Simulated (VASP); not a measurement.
# Pt12Cl in VASP: a series of runs

The runs below take Pt12Cl through single point, with PBE.

Everything below comes from runs of VASP 6.6.1. Logs are shortened: lines on timing, memory, paths and dates and some standing lists are left out, and cuts for length are marked.

**1. The cell of the first run**

The cell holds a slab with vacuum, 13 atoms: a = 5.614 Å, b = 5.614 Å, c = 19.351 Å, α = 90.00°, β = 90.00°, γ = 90.00°.

**2. Single point, PBE**

Contents of INCAR:

```
PREC = Accurate
ENCUT = 520
EDIFF = 1E-6
ISMEAR = 0
SIGMA = 0.1
LREAL = False
LASPH = True
NELM = 60
ALGO = Normal
ISIF = 2
LWAVE = False
LCHARG = True
LDIPOL = True
IDIPOL = 3
DIPOL = 0.5 0.5 0.323
GGA = PE
LELF = True
LVHAR = True
LVACPOTAV = True
NBANDS = 76
```

Contents of KPOINTS:

```
Automatic mesh
0
Gamma
  5 5 1
```

Contents of POSCAR:

```
Pt12Cl
1.0
    5.6143281324      0.0000000000      0.0000000000
    0.0000000000      5.6143281324      0.0000000000
    0.0000000000      0.0000000000     19.3513900830
Pt Cl
12 1
Direct
    0.2500000000      0.2500000000      0.2067034969
    0.2500000000      0.7500000000      0.2067034969
    0.7500000000      0.2500000000      0.2067034969
    0.7500000000      0.7500000000      0.2067034969
    0.0000000000      0.0000000000      0.3062505491
    0.0000000000      0.5000000000      0.3062505491
    0.5000000000      0.0000000000      0.3062505491
    0.5000000000      0.5000000000      0.3062505491
    0.2500000000      0.2500000000      0.4057274464
    0.2500000000      0.7500000000      0.4057274464
    0.7500000000      0.2500000000      0.4057274464
    0.7500000000      0.7500000000      0.4057274464
    0.2500000000      0.2500000000      0.5236478249
```

Potentials or basis: VASP PAW PBE potentials, release 64 (Pt, Cl).

Started as:

```
cat potpaw_PBE.64/Pt/POTCAR potpaw_PBE.64/Cl/POTCAR > POTCAR
mpirun -np 1 vasp_std > vasp.out
```

OUTCAR:

```text
PREC = Accurate
   ENCUT = 520
   EDIFF = 1E-6
   ISMEAR = 0
   LREAL = False
   LASPH = True
   NELM = 60
   ISIF = 2
   GGA = PE

 ion  position               nearest neighbor table
   1  0.250  0.250  0.207-   5 2.77   6 2.77   7 2.77   8 2.77   2 2.81   3 2.81   2 2.81   3 2.81

   2  0.250  0.750  0.207-   5 2.77   6 2.77   7 2.77   8 2.77   1 2.81   4 2.81   1 2.81   4 2.81

   3  0.750  0.250  0.207-   5 2.77   6 2.77   7 2.77   8 2.77   1 2.81   4 2.81   4 2.81   1 2.81
[... 15 lines left out ...]
  11  0.750  0.250  0.406-   5 2.77   6 2.77   7 2.77   8 2.77   9 2.81  12 2.81  12 2.81   9 2.81

  12  0.750  0.750  0.406-   5 2.77   6 2.77   7 2.77   8 2.77  10 2.81  11 2.81  11 2.81  10 2.81

  13  0.250  0.250  0.524-   9 2.28

  LATTYP: Found a simple tetragonal cell.
 ALAT       =     5.6143281324
 C/A-ratio  =     3.4467864412

  Lattice vectors:

 A1 = (   5.6143281324,   0.0000000000,   0.0000000000)
 A2 = (   0.0000000000,   5.6143281324,   0.0000000000)
 A3 = (   0.0000000000,   0.0000000000,  19.3513900830)

Analysis of symmetry for initial positions (statically):
=====================================================================
 Subroutine PRICEL returns:
 Original cell was already a primitive cell.

 Routine SETGRP: Setting up the symmetry group for a
 simple tetragonal supercell.

 Subroutine GETGRP returns: Found  8 space group operations
 (whereof  2 operations were pure point group operations)
 out of a pool of 16 trial point group operations.

The static configuration has the point symmetry C_1h.
 The point group associated with its full space group is C_4v.

Analysis of symmetry for dynamics (positions and initial velocities):
=====================================================================
 Subroutine PRICEL returns:
 Original cell was already a primitive cell.

 Routine SETGRP: Setting up the symmetry group for a
 simple tetragonal supercell.

 Subroutine GETGRP returns: Found  8 space group operations
 (whereof  2 operations were pure point group operations)
 out of a pool of 16 trial point group operations.

The dynamic configuration has the point symmetry C_1h.
 The point group associated with its full space group is C_4v.

 Subroutine INISYM returns: Found  8 space group operations
 (whereof  2 operations are pure point group operations),
 and found     1 'primitive' translations

----------------------------------------------------------------------------------------

                                     Primitive cell

  volume of cell :     609.9690

  direct lattice vectors                    reciprocal lattice vectors
     5.614328132  0.000000000  0.000000000     0.178115703  0.000000000  0.000000000
     0.000000000  5.614328132  0.000000000     0.000000000  0.178115703  0.000000000
     0.000000000  0.000000000 19.351390083     0.000000000  0.000000000  0.051675874

  length of vectors
     5.614328132  5.614328132 19.351390083     0.178115703  0.178115703  0.051675874

  position of ions in fractional coordinates (direct lattice)
     0.250000000  0.250000000  0.206703497
     0.250000000  0.750000000  0.206703497
     0.750000000  0.250000000  0.206703497
     0.750000000  0.750000000  0.206703497
     0.000000000  0.000000000  0.306250549
     0.000000000  0.500000000  0.306250549
     0.500000000  0.000000000  0.306250549
     0.500000000  0.500000000  0.306250549
     0.250000000  0.250000000  0.405727446
     0.250000000  0.750000000  0.405727446
     0.750000000  0.250000000  0.405727446
     0.750000000  0.750000000  0.405727446
     0.250000000  0.250000000  0.523647825

  ion indices of the primitive-cell ions
   primitive index   ion index
                 1           1
                 2           2
                 3           3
                 4           4
                 5           5
                 6           6
                 7           7
                 8           8
                 9           9
                10          10
                11          11
                12          12
                13          13

----------------------------------------------------------------------------------------

 KPOINTS: Automatic mesh

Automatic generation of k-mesh.
 Grid dimensions read from file:
 generate k-points for:    5    5    1

 Generating k-lattice:

  Cartesian coordinates                     Fractional coordinates (reciprocal lattice)
     0.035623141  0.000000000  0.000000000     0.200000000  0.000000000  0.000000000
     0.000000000  0.035623141  0.000000000     0.000000000  0.200000000  0.000000000
     0.000000000  0.000000000  0.051675874     0.000000000  0.000000000  1.000000000

  Length of vectors
     0.035623141  0.035623141  0.051675874

  Shift w.r.t. Gamma in fractional coordinates (k-lattice)
     0.000000000  0.000000000  0.000000000

 Subroutine IBZKPT returns following result:
 ===========================================

 Found      6 irreducible k-points:

 Following reciprocal coordinates:
            Coordinates               Weight
  0.000000  0.000000  0.000000      1.000000
  0.200000  0.000000  0.000000      4.000000
  0.400000  0.000000  0.000000      4.000000
  0.200000  0.200000  0.000000      4.000000
  0.400000  0.200000  0.000000      8.000000
  0.400000  0.400000  0.000000      4.000000
   k-points           NKPTS =      6   k-points in BZ     NKDIM =      6   number of bands    NBANDS=     76
   number of dos      NEDOS =    301   number of ions     NIONS =     13
   total plane-waves  NPLWV = 254016
   dimension x,y,z NGX =    42 NGY =   42 NGZ =  144
   dimension x,y,z NGXF=    84 NGYF=   84 NGZF=  288
   ions per type =              12   1
   NGX,Y,Z   is equivalent  to a cutoff of  12.44, 12.44, 12.37 a.u.
   NGXF,Y,Z  is equivalent  to a cutoff of  24.87, 24.87, 24.74 a.u.
 SYSTEM =  unknown system
   PREC   = accura    normal or accurate (medium, high low for compatibility)
   ISTART =      0    job   : 0-new  1-cont  2-samecut
   ICHARG =      2    charge: 1-file 2-atom 10-const
   ISPIN  =      1    spin polarized calculation?
   LNONCOLLINEAR =      F non collinear calculations
   LSORBIT =      F    spin-orbit coupling
   LASPH  =      T    aspherical Exc in radial PAW
   ENCUT  =  520.0 eV  38.22 Ry    6.18 a.u.  10.44 10.44 35.98*2*pi/ulx,y,z
   NELM   =     60;   NELMIN=  2; NELMDL= -5     # of ELM steps
   EDIFF  = 0.1E-05   stopping-criterion for ELM
   LREAL  =      F    real-space projection
   EDIFFG = 0.1E-04   stopping-criterion for IOM
   NSW    =      0    number of steps for IOM
   IBRION =     -1    ionic relax: 0-MD 1-quasi-New 2-CG
   NFREE  =      0    steps in history (QN), initial steepest desc. (CG)
   ISIF   =      2    stress and relaxation
   ISYM   =      2    0-nonsym 1-usesym 2-fastsym
   POTIM  = 0.5000    time-step for ionic-motion
   TEBEG  =    0.0;   TEEND  =   0.0 temperature during run
   PSTRESS=    0.0 pullay stress
   NELECT =     127.0000    total number of electrons
   NUPDOWN=      -1.0000    fix difference up-down
   EMIN   =  10.00;   EMAX   =-10.00  energy-range for DOS
   EFERMI =   0.00;   METHOD = LEGACY
   ISMEAR =     0;   SIGMA  =   0.10  broadening in eV -4-tet -1-fermi 0-gaus
   EFERMI_NEDOS =   21; number of points for ismear=-14 and -15
   IALGO  =     38    algorithm
   IMIX   =      4    mixing-type and parameters
     AMIX     =   0.40;   BMIX     =  1.00
     AMIX_MAG =   1.60;   BMIX_MAG =  1.00
  volume/ion in A,a.u.               =      46.92       316.64
  Fermi-wavevector in a.u.,A,eV,Ry     =   0.970302  1.833604 12.809688  0.941486
  Thomas-Fermi vector in A             =   2.100426
   LORBIT       =      0    0 simple, 1 ext, 2 COOP (PROOUT), +10 PAW based schemes
   GGA     = PE    functional components
   LHFCALC =     F    Hartree Fock is set to
   AEXX    =    0.0000 exact exchange contribution
   IVDW    =     0    specifies the selected vdW correction
   LEPSILON=     F    determine dielectric tensor
   LRPA    =     F    only Hartree local field effects (RPA)
 non-spin polarized calculation
 Gauss-broadening in eV      SIGMA  =   0.10
  energy-cutoff  :      520.00
  volume of cell :      609.97
 maximum number of plane-waves:     16469
 NGX is ok and might be reduce to    42

 dipolmoment           0.000000      0.000000     -0.151362 electrons x Angstroem

 number of electron     127.0000009 magnetization

 dipolmoment           0.000000      0.000000      0.108994 electrons x Angstroem

 Free energy of the ion-electron system (eV)
  ---------------------------------------------------
  ext. energy  EPLUGINS =         0.00000000
  ---------------------------------------------------
  free energy    TOTEN  =       -68.86195650 eV

  energy without entropy =      -68.71566095  energy(sigma->0) =      -68.78880873

 E-fermi :  -0.5694     XC(G=0):  -5.3623

 val. band max:       -0.5855074670   @ k =   0.0000   0.0000   0.0000
 cond. band min:      -0.5625507897   @ k =   0.4000   0.4000   0.0000
 fundamental gap:      0.0229566774
 Fermi energy:        -0.5693615059

 k-point     1 :       0.0000    0.0000    0.0000
  band No.  band energies     occupation
      1     -15.1250      2.00000
      2      -9.4495      2.00000
      3      -7.0692      2.00000
      4      -7.0692      2.00000
      5      -6.9673      2.00000
      6      -6.9058      2.00000
[... 457 lines left out ...]
     74       2.9944      0.00000
     75       3.4094      0.00000
 [bands above 75 left out]

------------------------ aborting loop because EDIFF is reached ----------------------------------------

  FORCE on cell =-STRESS in cart. coord.  units (eV):
  Direction    XX          YY          ZZ          XY          YZ          ZX
  --------------------------------------------------------------------------------------
  -------------------------------------------------------------------------------------
  Total      -11.5498852    -11.5498852      1.0053583      0.0000000     -0.0000000      0.0000000
  in kB      -30.3375495    -30.3375495      2.6407282      0.0000000     -0.0000000      0.0000000
  external PRESSURE =     -19.3447903 kB  Pullay stress =       0.0000000 kB

 VOLUME and BASIS-vectors are now :
 -----------------------------------------------------------------------------
  energy-cutoff  :      520.00
  volume of cell :      609.97
      direct lattice vectors                 reciprocal lattice vectors
     5.614328132  0.000000000  0.000000000     0.178115703  0.000000000  0.000000000
     0.000000000  5.614328132  0.000000000     0.000000000  0.178115703  0.000000000
     0.000000000  0.000000000 19.351390083     0.000000000  0.000000000  0.051675874

 POSITION                                       TOTAL-FORCE (eV/Angst)
 -----------------------------------------------------------------------------------
      1.40358      1.40358      4.00000         0.000000      0.000000      0.050426
      1.40358      4.21075      4.00000         0.000000     -0.000000      0.046108
      4.21075      1.40358      4.00000        -0.000000      0.000000      0.046108
      4.21075      4.21075      4.00000        -0.000000     -0.000000     -0.103351
      0.00000      0.00000      5.92637        -0.028398     -0.028398     -0.189542
      0.00000      2.80716      5.92637        -0.028398      0.028398     -0.189542
      2.80716      0.00000      5.92637         0.028398     -0.028398     -0.189542
      2.80716      2.80716      5.92637         0.028398      0.028398     -0.189542
      1.40358      1.40358      7.85139         0.000000     -0.000000      0.945322
      1.40358      4.21075      7.85139         0.000000     -0.000000     -0.136658
      4.21075      1.40358      7.85139        -0.000000      0.000000     -0.136658
      4.21075      4.21075      7.85139        -0.000000     -0.000000      0.102932
      1.40358      1.40358     10.13331         0.000000      0.000000     -0.056063
 -----------------------------------------------------------------------------------
    total drift:                                0.000000      0.000000      0.000386

  FREE ENERGIE OF THE ION-ELECTRON SYSTEM (eV)
  ---------------------------------------------------
  free  energy   TOTEN  =       -68.8619565046 eV

  energy  without entropy=      -68.7156609549  energy(sigma->0) =      -68.78880873

 vacuum level on the upper side and lower side of the slab         5.701         5.075
```

Run time: 8.4 min. Hardware: 1 thread of Intel Xeon 6975P-C (Granite Rapids), shared host; peak memory 0.65 GiB.

What came out:

```yaml
Free_energy: -68.8620 eV
Largest_force: 0.945 eV/Å
Band_gap_on_the_k_mesh: zero (an odd number of electrons rules out a gap without spin polarisation)
```

Forces on the atoms (eV/Å):
```
Pt   0.000  0.000  0.050
Pt   0.000  0.000  0.046
Pt   0.000  0.000  0.046
Pt   0.000  0.000 -0.103
Pt  -0.028 -0.028 -0.190
Pt  -0.028  0.028 -0.190
Pt   0.028 -0.028 -0.190
Pt   0.028  0.028 -0.190
Pt   0.000  0.000  0.945
Pt   0.000  0.000 -0.137
Pt   0.000  0.000 -0.137
Pt   0.000  0.000  0.103
Cl   0.000  0.000 -0.056
```

Caveat: spin-orbit coupling is left out, which moves the levels of the heavy elements.

**3. Single point, PBE**

Contents of INCAR:

```
  PREC = Accurate
  ENCUT = 520
  EDIFF = 1E-7
  ISMEAR = 0
  SIGMA = 0.1
  LREAL = False
  LASPH = True
  NELM = 100
  ALGO = Normal
  ISIF = 2
  LWAVE = False
  LCHARG = True
  LDIPOL = True
  IDIPOL = 3
  DIPOL = 0.5 0.5 0.321
  GGA = PE
  LELF = True
  LVHAR = True
  LVACPOTAV = True
  NBANDS = 76
```

Contents of KPOINTS:

```
regular mesh
0
Gamma
  5 5 1
```

POSCAR, as its differences from that of step 2:

```diff
@@ -20,2 +20,2 @@
     0.7500000000      0.7500000000      0.4057274464
-    0.2500000000      0.2500000000      0.5236478249
+    0.5000000000      0.5000000000      0.4938821748
```

Potentials or basis: VASP PAW PBE potentials, release 64 (Pt, Cl).

Started as:

```
cat potpaw_PBE.64/Pt/POTCAR potpaw_PBE.64/Cl/POTCAR > POTCAR
mpirun -np 1 vasp_std > vasp.out
```

OUTCAR:

```text
PREC = Accurate
   ENCUT = 520
   EDIFF = 1E-7
   ISMEAR = 0
   LREAL = False
   LASPH = True
   NELM = 100
   ISIF = 2
   GGA = PE

 ion  position               nearest neighbor table
   1  0.250  0.250  0.207-   5 2.77   6 2.77   7 2.77   8 2.77   2 2.81   3 2.81   2 2.81   3 2.81

   2  0.250  0.750  0.207-   5 2.77   6 2.77   7 2.77   8 2.77   1 2.81   4 2.81   1 2.81   4 2.81

   3  0.750  0.250  0.207-   5 2.77   6 2.77   7 2.77   8 2.77   1 2.81   4 2.81   4 2.81   1 2.81
[... 4 lines left out ...]
                             6 2.81   7 2.81   6 2.81   7 2.81
   6  0.000  0.500  0.306-   9 2.77  10 2.77  11 2.77  12 2.77   1 2.77   2 2.77   3 2.77   4 2.77
                             5 2.81   8 2.81   5 2.81   8 2.81
   7  0.500  0.000  0.306-   9 2.77  10 2.77  11 2.77  12 2.77   1 2.77   2 2.77   3 2.77   4 2.77
                             5 2.81   8 2.81   8 2.81   5 2.81
   8  0.500  0.500  0.306-   9 2.77  10 2.77  11 2.77  12 2.77   1 2.77   2 2.77   3 2.77   4 2.77
                             6 2.81   7 2.81   7 2.81   6 2.81
   9  0.250  0.250  0.406-  13 2.62   6 2.77   7 2.77   8 2.77   5 2.77  11 2.81  10 2.81  10 2.81
                            11 2.81
  10  0.250  0.750  0.406-  13 2.62   6 2.77   7 2.77   8 2.77   5 2.77  12 2.81   9 2.81   9 2.81
                            12 2.81
  11  0.750  0.250  0.406-  13 2.62   6 2.77   7 2.77   8 2.77   5 2.77  12 2.81   9 2.81  12 2.81
                             9 2.81
[... 677 lines left out ...]
  -------------------------------------------------------------------------------------
  Total       -9.3544677     -9.3544677      0.9407040      0.0000000      0.0000000      0.0000000
  in kB      -24.5709480    -24.5709480      2.4709037      0.0000000      0.0000000      0.0000000
  external PRESSURE =     -15.5569974 kB  Pullay stress =       0.0000000 kB

 VOLUME and BASIS-vectors are now :
 -----------------------------------------------------------------------------
  energy-cutoff  :      520.00
  volume of cell :      609.97
      direct lattice vectors                 reciprocal lattice vectors
     5.614328132  0.000000000  0.000000000     0.178115703  0.000000000  0.000000000
     0.000000000  5.614328132  0.000000000     0.000000000  0.178115703  0.000000000
     0.000000000  0.000000000 19.351390083     0.000000000  0.000000000  0.051675874

 POSITION                                       TOTAL-FORCE (eV/Angst)
 -----------------------------------------------------------------------------------
      1.40358      1.40358      4.00000        -0.025741     -0.025741      0.018280
      1.40358      4.21075      4.00000        -0.025741      0.025741      0.018280
      4.21075      1.40358      4.00000         0.025741     -0.025741      0.018280
      4.21075      4.21075      4.00000         0.025741      0.025741      0.018280
      0.00000      0.00000      5.92637         0.000000     -0.000000      0.899541
      0.00000      2.80716      5.92637         0.000000     -0.000000     -0.541749
      2.80716      0.00000      5.92637         0.000000      0.000000     -0.541749
      2.80716      2.80716      5.92637         0.000000      0.000000     -0.556699
      1.40358      1.40358      7.85139        -0.523394     -0.523394      0.170844
      1.40358      4.21075      7.85139        -0.523394      0.523394      0.170844
      4.21075      1.40358      7.85139         0.523394     -0.523394      0.170844
      4.21075      4.21075      7.85139         0.523394      0.523394      0.170844
      2.80716      2.80716      9.55731         0.000000     -0.000000     -0.015840
 -----------------------------------------------------------------------------------
    total drift:                                0.000000      0.000000     -0.000074

  FREE ENERGIE OF THE ION-ELECTRON SYSTEM (eV)
  ---------------------------------------------------
  free  energy   TOTEN  =       -68.8357244973 eV

  energy  without entropy=      -68.6980679339  energy(sigma->0) =      -68.76689622

 vacuum level on the upper side and lower side of the slab         5.020         5.438
```

Wall time 9.1 min (1 thread of Intel Xeon 6975P-C (Granite Rapids), shared host); peak memory 0.65 GiB.

What came out:

```
Free energy            : -68.8357 eV
Largest force          : 0.900 eV/Å
Band gap on the k mesh : zero (an odd number of electrons rules out a gap without spin polarisation)
```

Forces on the atoms (eV/Å):
```
Pt  -0.026 -0.026  0.018
Pt  -0.026  0.026  0.018
Pt   0.026 -0.026  0.018
Pt   0.026  0.026  0.018
Pt   0.000  0.000  0.900
Pt   0.000  0.000 -0.542
Pt   0.000  0.000 -0.542
Pt   0.000  0.000 -0.557
Pt  -0.523 -0.523  0.171
Pt  -0.523  0.523  0.171
Pt   0.523 -0.523  0.171
Pt   0.523  0.523  0.171
Cl   0.000  0.000 -0.016
```

Caveat: spin-orbit coupling is left out, which moves the levels of the heavy elements.

The gap in the log of VASP goes by the Fermi energy; the results here count the filled bands.